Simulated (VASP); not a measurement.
Write the native input for VASP 6.6.1 that does the following.

```
Task                   : single point
Functional             : r2SCAN
Potentials or basis    : VASP PAW PBE potentials, release 64 (B, N)
Cutoff                 : 660 eV
k mesh                 : 12 × 12 × 6
Occupations            : gaussian, width 0.05 eV
Spin                   : no spin polarisation
Dipole correction      : no
Further INCAR settings : ALGO = Normal; EDIFF = 1e-06; NBANDS = 16
```

Crystal: BN.

```xyz
4
Lattice="2.7583 0.0000 0.0000 -1.3791 2.3887 0.0000 0.0000 0.0000 4.2269" Properties=species:S:1:pos:R:3 pbc="T T T"
B     1.3791    0.7962    4.2257
B     0.0000    1.5925    2.1123
N     1.3791    0.7962    2.6430
N     0.0000    1.5925    0.5295
```

This cell differs from its parent crystal: strain +0.080 along x and y, +0.000 along z.

These files were run (other wordings do the same):

POSCAR

```
BN
1.0
    2.7582547698      0.0000000000      0.0000000000
   -1.3791273849      2.3887187008      0.0000000000
    0.0000000000      0.0000000000      4.2268550000
B N
2 2
Direct
    0.6666666667      0.3333333333      0.9997240000
    0.3333333333      0.6666666667      0.4997240000
    0.6666666667      0.3333333333      0.6252760000
    0.3333333333      0.6666666667      0.1252760000
```

INCAR.step1

```
SYSTEM = BN
PREC = Accurate
ENCUT = 660
ISMEAR = 0
SIGMA = 0.05
LREAL = .False.
LASPH = .True.
NELM = 120
NBANDS = 16
GGA = PE
ALGO = Normal
EDIFF = 1E-5
LWAVE = .True.
LCHARG = .False.
GGA_COMPAT = .False.
```

INCAR.step2

```
SYSTEM = BN
PREC = Accurate
ENCUT = 660
EDIFF = 1E-6
ISMEAR = 0
SIGMA = 0.05
LREAL = .False.
LASPH = .True.
NELM = 120
ALGO = Normal
ISIF = 2
LWAVE = .False.
LCHARG = .False.
METAGGA = R2SCAN
LMIXTAU = .True.
NBANDS = 16
ISTART = 1
GGA_COMPAT = .False.
```

KPOINTS

```
regular mesh
0
Gamma
  12 12 6
  0 0 0
```

Potentials or basis: VASP PAW PBE potentials, release 64 (B, N).

Run with:

```bash
$ cat potpaw_PBE.64/B/POTCAR potpaw_PBE.64/N/POTCAR > POTCAR
$ cp INCAR.step1 INCAR
$ mpirun -np 1 vasp_std > vasp.out
$ cp INCAR.step2 INCAR
$ mpirun -np 1 vasp_std > vasp.out
```

Results of the run:

```
Pressure               : -44.8 GPa
Largest force          : 0.214 eV/Å
Band gap on the k mesh : 5.87 eV (least direct gap 6.82 eV)
```

Caveat: the cell differs from its parent crystal (strain +0.080 along x and y, +0.000 along z); the stress differs along the axes, from -62 to -11 GPa; the PAW data sets were made with another functional, which shifts forces and pressure a little.

Run time: 3.3 min on 1 thread of Intel Xeon 8481C (shared host), peak memory 0.18 GiB.
